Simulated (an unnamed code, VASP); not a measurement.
## Cd: VASP beside the unnamed code

```xyz
2
Lattice="2.8895 0.0000 0.0000 -1.4448 2.5024 0.0000 0.0000 0.0000 5.6177" Properties=species:S:1:pos:R:3 pbc="T T T"
Cd    0.0000    1.6683    1.4044
Cd    1.4448    0.8341    4.2132
```

Change from the starting cell: equal xx and yy strain of -3 %, crystal datasets.

Alike in both runs: task electric field gradients; functional PBEsol; k mesh 14 × 14 × 7; occupations fermi-dirac, width 0.05 eV; no spin polarisation.

|  | VASP | unnamed code |
| --- | --- | --- |
| version | VASP 6.6.1 | unnamed code |
| potentials or method | VASP PAW PBE potentials, release 64 (Cd), cutoff 520 eV | all-electron PAW with datasets made for the crystal, scalar-relativistic |

VASP gave:

- pressure (GPa): 3.6
- traceless stress, the component that is largest in VASP (GPa): -2.42
- size of Vzz on the site where it differs most (V/Å²): 109.1

Question: What did the unnamed code give for the same quantities?

Answer: Pressure (GPa): 3.1; traceless stress, the component that is largest in VASP (GPa): -2.19; size of Vzz on the site where it differs most (V/Å²): 100.9.

VASP's potentials were made for PBE, not for PBEsol. The unnamed code ran all-electron here, and VASP with PAW potentials.

Time and hardware:

|  | VASP | unnamed code |
| --- | --- | --- |
| wall time | not given | 5 s |
| run on | 1 core | 1 thread |
| processor | AMD EPYC 9R14 (Zen 4) | Intel Xeon 6975P-C (Granite Rapids) |
| launch command | `mpirun -np 1 vasp_std > vasp.out` | `dft run input.yaml --threads 1 --pin off --max-ram 3072MiB --backend cpu --events-out ev --progress --plain --runs-dir out` |

Each run was timed once on a shared host, so it is rough. A time includes anything else that the run computed. The unnamed code was a development build. These times show the scale of the cost.
